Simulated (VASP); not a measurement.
# Zn5Cd3Se8 (P1) in VASP: single point with PBEsol

Aim: the single point of Zn5Cd3Se8 with PBEsol.

Everything below comes from runs of VASP 6.6.1. Logs are shortened: lines on timing, memory, paths and dates and some standing lists are left out, and cuts for length are marked.

**1. The cell of the first run**

The typed cell holds 64 atoms: a = 11.596 Å, b = 11.596 Å, c = 11.596 Å, α = 90.00°, β = 90.00°, γ = 90.00°.

**2. Single point, PBEsol**

Input file INCAR:

```
PREC = Accurate
ENCUT = 500
EDIFF = 1E-6
ISMEAR = -1
SIGMA = 0.05
LREAL = Auto
LASPH = True
NELM = 120
ALGO = Normal
ISIF = 2
LWAVE = False
LCHARG = True
GGA = PS
LELF = True
LVHAR = True
ISYM = -1
NBANDS = 326
GGA_COMPAT = False
```

Input file KPOINTS:

```
explicit points
1
Reciprocal
  0.25000000   0.25000000   0.25000000 1
```

Input file POSCAR:

```
Zn5Cd3Se8
1.0
   11.5957632271      0.0000000000      0.0000000000
    0.0000000000     11.5957632271      0.0000000000
    0.0000000000      0.0000000000     11.5957632271
Cd Zn Se
12 20 32
Direct
    0.0019240000      0.9974360000      0.0006080000
    0.9962200000      0.9995210000      0.5002190000
    0.4969470000      0.5075470000      0.0015780000
    0.2498960000      0.2483400000      0.0018150000
    0.2537680000      0.2513630000      0.4987100000
    0.7508310000      0.2449050000      0.0068840000
    0.2503290000      0.5040830000      0.2545910000
    0.7500050000      0.4994090000      0.2549940000
    0.7541000000      0.5086220000      0.7467750000
    0.9998590000      0.2531960000      0.7492900000
    0.0004500000      0.7525990000      0.2506770000
    0.4994940000      0.2444730000      0.7451580000
    0.0032540000      0.5063770000      0.9977860000
    0.9982450000      0.5025540000      0.5027880000
    0.4985610000      0.9919240000      0.0015330000
    0.5023530000      0.9943880000      0.4981920000
    0.4999690000      0.5047790000      0.5001630000
    0.2525780000      0.7530150000      0.9947130000
    0.2546740000      0.7501880000      0.5043390000
    0.7458940000      0.2465330000      0.4950700000
    0.7467010000      0.7554860000      0.9981880000
    0.7450190000      0.7523740000      0.5028150000
    0.2569120000      0.9961730000      0.2509740000
    0.2551660000      0.9899650000      0.7495200000
    0.2472610000      0.5112670000      0.7466010000
    0.7420100000      0.9992220000      0.2522040000
    0.7441380000      0.9911760000      0.7468870000
    0.9975250000      0.2499180000      0.2525800000
    0.0013820000      0.7483790000      0.7494410000
    0.5019320000      0.2416440000      0.2558840000
    0.5001550000      0.7570200000      0.2519330000
    0.4980760000      0.7541230000      0.7474070000
    0.1251690000      0.1219500000      0.1425490000
    0.1351100000      0.1160240000      0.6334400000
    0.1286890000      0.6292690000      0.1117820000
    0.1227190000      0.6278720000      0.6214440000
    0.6146750000      0.1144220000      0.1306570000
    0.6310480000      0.1137090000      0.6152420000
    0.6255720000      0.6407570000      0.1280460000
    0.6164360000      0.6340780000      0.6195660000
    0.3842120000      0.3672000000      0.1365700000
    0.3743960000      0.3921260000      0.6262170000
    0.3734980000      0.8715810000      0.1239460000
    0.3780950000      0.8750480000      0.6228250000
    0.8900850000      0.3778870000      0.1236150000
    0.8709970000      0.3732860000      0.6091600000
    0.8590190000      0.8770400000      0.1271470000
    0.8680260000      0.8652030000      0.6312650000
    0.3821950000      0.1143520000      0.3724630000
    0.3746500000      0.1075990000      0.8753860000
    0.3832160000      0.6349430000      0.3811700000
    0.3697990000      0.6349840000      0.8656990000
    0.8651880000      0.1285530000      0.3658810000
    0.8658030000      0.1141690000      0.8647510000
    0.8739220000      0.6293100000      0.3909120000
    0.8807780000      0.6359010000      0.8832030000
    0.1104130000      0.3763410000      0.3769110000
    0.1279830000      0.3905870000      0.8733620000
    0.1406260000      0.8743210000      0.3774980000
    0.1304400000      0.8677690000      0.8669630000
    0.6146030000      0.3681540000      0.3823300000
    0.6259660000      0.3760340000      0.8746580000
    0.6256730000      0.8739230000      0.3763570000
    0.6210340000      0.8728510000      0.8734550000
```

Potentials or basis: VASP PAW PBE potentials, release 64 (Cd, Zn, Se).

Launch:

```console
$ cat potpaw_PBE.64/Cd/POTCAR potpaw_PBE.64/Zn/POTCAR potpaw_PBE.64/Se/POTCAR > POTCAR
$ mpirun -np 1 vasp_std > vasp.out
```

OUTCAR:

```text
PREC = Accurate
   ENCUT = 500
   EDIFF = 1E-6
   ISMEAR = -1
   LREAL = Auto
   LASPH = True
   NELM = 120
   ISIF = 2
   GGA = PS
   ISYM = -1

 ion  position               nearest neighbor table
   1  0.002  0.997  0.001-  54 2.61  33 2.61  47 2.62  60 2.62
   2  0.996  1.000  0.500-  34 2.61  59 2.63  48 2.64  53 2.64
   3  0.497  0.508  0.002-  62 2.59  39 2.60  41 2.61  52 2.62
   4  0.250  0.248  0.002-  41 2.60  33 2.63  50 2.63  58 2.63
   5  0.254  0.251  0.499-  34 2.61  42 2.61  57 2.62  49 2.62
   6  0.751  0.245  0.007-  62 2.60  54 2.61  45 2.61  37 2.62
[... 56 lines left out ...]
  63  0.626  0.874  0.376-  16 2.45  26 2.45  31 2.46  22 2.46
  64  0.621  0.873  0.873-  32 2.46  21 2.46  27 2.46  15 2.48

IMPORTANT INFORMATION: All symmetrisations will be switched off!
NOSYMM: (Re-)initialisation of all symmetry stuff for point group C_1.

----------------------------------------------------------------------------------------

                                     Primitive cell

  volume of cell :    1559.1863

  direct lattice vectors                    reciprocal lattice vectors
    11.595763227  0.000000000  0.000000000     0.086238394  0.000000000  0.000000000
     0.000000000 11.595763227  0.000000000     0.000000000  0.086238394  0.000000000
     0.000000000  0.000000000 11.595763227     0.000000000  0.000000000  0.086238394

  length of vectors
    11.595763227 11.595763227 11.595763227     0.086238394  0.086238394  0.086238394

  position of ions in fractional coordinates (direct lattice)
     0.001924000  0.997436000  0.000608000
     0.996220000  0.999521000  0.500219000
     0.496947000  0.507547000  0.001578000
     0.249896000  0.248340000  0.001815000
     0.253768000  0.251363000  0.498710000
     0.750831000  0.244905000  0.006884000
[... 56 lines left out ...]
     0.625673000  0.873923000  0.376357000
     0.621034000  0.872851000  0.873455000

  ion indices of the primitive-cell ions
   primitive index   ion index
                 1           1
                 2           2
                 3           3
                 4           4
                 5           5
                 6           6
[... 56 lines left out ...]
                63          63
                64          64

----------------------------------------------------------------------------------------

 KPOINTS: explicit points

Read explicit list of k-points.

 Found      1 k-points:

 Following reciprocal coordinates:
            Coordinates               Weight
  0.250000  0.250000  0.250000      1.000000
   k-points           NKPTS =      1   k-points in BZ     NKDIM =      1   number of bands    NBANDS=    326
   number of dos      NEDOS =    301   number of ions     NIONS =     64
   total plane-waves  NPLWV = 729000
   dimension x,y,z NGX =    90 NGY =   90 NGZ =   90
   dimension x,y,z NGXF=   180 NGYF=  180 NGZF=  180
   ions per type =              12  20  32
   NGX,Y,Z   is equivalent  to a cutoff of  12.90, 12.90, 12.90 a.u.
   NGXF,Y,Z  is equivalent  to a cutoff of  25.81, 25.81, 25.81 a.u.
 SYSTEM =  unknown system
   PREC   = accura    normal or accurate (medium, high low for compatibility)
   ISTART =      0    job   : 0-new  1-cont  2-samecut
   ICHARG =      2    charge: 1-file 2-atom 10-const
   ISPIN  =      1    spin polarized calculation?
   LNONCOLLINEAR =      F non collinear calculations
   LSORBIT =      F    spin-orbit coupling
   LASPH  =      T    aspherical Exc in radial PAW
   ENCUT  =  500.0 eV  36.75 Ry    6.06 a.u.  21.14 21.14 21.14*2*pi/ulx,y,z
   NELM   =    120;   NELMIN=  2; NELMDL= -5     # of ELM steps
   EDIFF  = 0.1E-05   stopping-criterion for ELM
   LREAL  =      T    real-space projection
   EDIFFG = 0.1E-04   stopping-criterion for IOM
   NSW    =      0    number of steps for IOM
   IBRION =     -1    ionic relax: 0-MD 1-quasi-New 2-CG
   NFREE  =      0    steps in history (QN), initial steepest desc. (CG)
   ISIF   =      2    stress and relaxation
   ISYM   =     -1    0-nonsym 1-usesym 2-fastsym
   POTIM  = 0.5000    time-step for ionic-motion
   TEBEG  =    0.0;   TEEND  =   0.0 temperature during run
   PSTRESS=    0.0 pullay stress
   NELECT =     576.0000    total number of electrons
   NUPDOWN=      -1.0000    fix difference up-down
   EMIN   =  10.00;   EMAX   =-10.00  energy-range for DOS
   EFERMI =   0.00;   METHOD = LEGACY
   ISMEAR =    -1;   SIGMA  =   0.05  broadening in eV -4-tet -1-fermi 0-gaus
   EFERMI_NEDOS =   21; number of points for ismear=-14 and -15
   IALGO  =     38    algorithm
   IMIX   =      4    mixing-type and parameters
     AMIX     =   0.40;   BMIX     =  1.00
     AMIX_MAG =   1.60;   BMIX_MAG =  1.00
  volume/ion in A,a.u.               =      24.36       164.40
  Fermi-wavevector in a.u.,A,eV,Ry     =   1.174671  2.219807 18.774032  1.379852
  Thomas-Fermi vector in A             =   2.311064
   LORBIT       =      0    0 simple, 1 ext, 2 COOP (PROOUT), +10 PAW based schemes
   GGA     = PS    functional components
   LHFCALC =     F    Hartree Fock is set to
   AEXX    =    0.0000 exact exchange contribution
   IVDW    =     0    specifies the selected vdW correction
   LEPSILON=     F    determine dielectric tensor
   LRPA    =     F    only Hartree local field effects (RPA)
 non-spin polarized calculation
  energy-cutoff  :      500.00
  volume of cell :     1559.19
 maximum number of plane-waves:     39588
 NGX is ok and might be reduce to    84

 number of electron     576.0000039 magnetization

 Free energy of the ion-electron system (eV)
  ---------------------------------------------------
  ext. energy  EPLUGINS =         0.00000000
  ---------------------------------------------------
  free energy    TOTEN  =      -208.97778192 eV

  energy without entropy =     -208.97778191  energy(sigma->0) =     -208.97778192

 E-fermi :   2.2331     XC(G=0):  -9.4328

 val. band max:        1.2096844825   @ k =   0.2500   0.2500   0.2500
 cond. band min:       3.2241725665   @ k =   0.2500   0.2500   0.2500
 fundamental gap:      2.0144880840
 Fermi energy:         2.2330592184

 k-point     1 :       0.2500    0.2500    0.2500
  band No.  band energies     occupation
      1     -11.7182      2.00000
      2     -11.5590      2.00000
      3     -11.4980      2.00000
      4     -11.4306      2.00000
      5     -11.3830      2.00000
      6     -11.3379      2.00000
[... 292 lines left out ...]
    299       4.5604      0.00000
    300       4.5702      0.00000
 [bands above 300 left out]

------------------------ aborting loop because EDIFF is reached ----------------------------------------

  FORCE on cell =-STRESS in cart. coord.  units (eV):
  Direction    XX          YY          ZZ          XY          YZ          ZX
  --------------------------------------------------------------------------------------
  -------------------------------------------------------------------------------------
  Total        2.9939429      3.0841778      2.9762876     -2.5650774     -2.5833394     -2.1542368
  in kB        3.0764940      3.1692169      3.0583519     -2.6358035     -2.6545691     -2.2136350
  external PRESSURE =       3.1013543 kB  Pullay stress =       0.0000000 kB

 VOLUME and BASIS-vectors are now :
 -----------------------------------------------------------------------------
  energy-cutoff  :      500.00
  volume of cell :     1559.19
      direct lattice vectors                 reciprocal lattice vectors
    11.595763227  0.000000000  0.000000000     0.086238394  0.000000000  0.000000000
     0.000000000 11.595763227  0.000000000     0.000000000  0.086238394  0.000000000
     0.000000000  0.000000000 11.595763227     0.000000000  0.000000000  0.086238394

 POSITION                                       TOTAL-FORCE (eV/Angst)
 -----------------------------------------------------------------------------------
      0.02231     11.56603      0.00705         0.004948     -0.017909     -0.001010
     11.55193     11.59021      5.80042        -0.006397     -0.008896     -0.006102
      5.76248      5.88539      0.01830        -0.000862      0.010043     -0.001989
      2.89773      2.87969      0.02105         0.003039     -0.008824     -0.003689
      2.94263      2.91475      5.78292         0.002444     -0.006509     -0.013301
      8.70646      2.83986      0.07983        -0.012422     -0.002204      0.002233
[... 56 lines left out ...]
      7.25516     10.13380      4.36415         0.001779      0.001564     -0.003509
      7.20136     10.12137     10.12838         0.002396      0.006948      0.003566
 -----------------------------------------------------------------------------------
    total drift:                                0.004164     -0.008407     -0.001530

  FREE ENERGIE OF THE ION-ELECTRON SYSTEM (eV)
  ---------------------------------------------------
  free  energy   TOTEN  =      -208.9777819223 eV

  energy  without entropy=     -208.9777819118  energy(sigma->0) =     -208.97778192
```

Wall time 15 min (1 thread of Intel Xeon 6975P-C (Granite Rapids), shared host); peak memory 1.5 GiB.

Results:

```yaml
Free_energy: -208.9778 eV
Pressure: 0.3 GPa
Largest_force: 0.030 eV/Å
Band_gap_on_the_k_mesh: 2.01 eV
```

Forces on the atoms (eV/Å):
```
Cd   0.005 -0.018 -0.001
Cd  -0.006 -0.009 -0.006
Cd  -0.001  0.010 -0.002
Cd   0.003 -0.009 -0.004
Cd   0.002 -0.007 -0.013
Cd  -0.012 -0.002  0.002
Cd   0.003  0.012  0.012
Cd  -0.012  0.003 -0.001
Cd  -0.005  0.007  0.000
Cd  -0.001 -0.003 -0.002
Cd  -0.001 -0.005  0.002
Cd  -0.001 -0.006 -0.006
Zn  -0.002  0.011  0.003
Zn   0.004  0.011 -0.005
Zn   0.003 -0.009  0.004
Zn   0.001 -0.010 -0.003
Zn   0.008  0.009 -0.005
Zn   0.008  0.008  0.003
Zn   0.004 -0.003  0.003
Zn  -0.006 -0.009  0.003
Zn  -0.004  0.000  0.002
Zn  -0.007  0.004 -0.006
Zn   0.010 -0.011  0.008
Zn   0.004 -0.015  0.000
Zn   0.014  0.011 -0.007
Zn  -0.005 -0.010  0.009
Zn  -0.018 -0.016 -0.012
Zn   0.002 -0.008  0.009
Zn  -0.003  0.006 -0.010
Zn   0.008 -0.022  0.009
Zn  -0.003  0.005  0.010
Zn   0.004  0.009 -0.005
Se  -0.004  0.011  0.014
Se   0.004  0.005  0.011
Se  -0.006 -0.013 -0.027
Se   0.003 -0.002  0.000
Se  -0.012  0.006  0.006
Se   0.021  0.001 -0.005
Se   0.011  0.019  0.000
Se  -0.017 -0.004 -0.006
Se   0.005 -0.002 -0.004
Se  -0.004  0.017  0.017
Se  -0.001  0.003 -0.007
Se  -0.003 -0.005  0.003
Se   0.027  0.009 -0.009
Se  -0.004 -0.005 -0.014
Se  -0.018 -0.005 -0.008
Se   0.000 -0.005  0.016
Se   0.006  0.006 -0.015
Se  -0.004 -0.011  0.004
Se   0.008  0.005  0.003
Se  -0.017 -0.002 -0.011
Se  -0.003  0.017 -0.008
Se   0.002  0.011 -0.007
Se   0.006 -0.009  0.021
Se   0.009 -0.002  0.021
Se  -0.028 -0.005 -0.002
Se  -0.004  0.014  0.006
Se   0.017  0.010 -0.001
Se   0.007  0.000 -0.004
Se  -0.009 -0.004  0.013
Se   0.008 -0.006  0.003
Se   0.002  0.002 -0.004
Se   0.002  0.007  0.004
```

Stress tensor (GPa, compression positive):
```
 0.31 -0.26 -0.22
-0.26  0.32 -0.27
-0.22 -0.27  0.31
```

Caveat: the PAW data sets were made with another functional, which shifts forces and pressure a little; a shifted mesh leaves out Γ, where band edges can lie. A k mesh can miss the band edges.
